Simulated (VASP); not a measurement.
A run of VASP 6.6.1 is set up as follows.

Contents of INCAR:

```
PREC = Accurate
ENCUT = 600
EDIFF = 1E-6
ISMEAR = 0
SIGMA = 0.02
LREAL = F
LASPH = T
NELM = 120
ALGO = Normal
ISIF = 2
LWAVE = F
LCHARG = F
GGA = PE
NBANDS = 21
GGA_COMPAT = F
```

Contents of KPOINTS:

```
regular mesh
0
Gamma
  6 6 4
```

The input POSCAR:

```
MgCdTeS
1.0
    4.2073703255      0.0000000000      0.0000000000
   -2.1036851628      3.6436895850      0.0000000000
    0.0000000000      0.0000000000      7.0077020203
Mg Cd Te S
1 1 1 1
Direct
    0.3333333333      0.6666666667      0.9613020982
    0.0000000000      0.0000000000      0.4380824162
    0.6666666667      0.3333333333      0.6491489587
    0.0000000000      0.0000000000      0.0806645169
```

Potentials or basis: VASP PAW PBE potentials, release 64 (Mg, Cd, Te, S).

Command:

```sh
$ cat potpaw_PBE.64/Mg/POTCAR potpaw_PBE.64/Cd/POTCAR potpaw_PBE.64/Te/POTCAR potpaw_PBE.64/S/POTCAR > POTCAR
$ mpirun -np 1 vasp_std > vasp.out
```

(1) Estimate the pressure.

(2) What does it give for the largest force?

(3) Predict the band gap on the k mesh.

Answers

(1) 0.0 GPa.

(2) 0.046 eV/Å.

(3) 0.84 eV.

Caveat: spin-orbit coupling is left out, which moves the levels of the heavy elements.

The PBE single point behind this (4 atoms in its input) took 2.3 min (wall time) on one MPI rank of Intel Xeon 8259CL. The host was shared, so the time is rough.
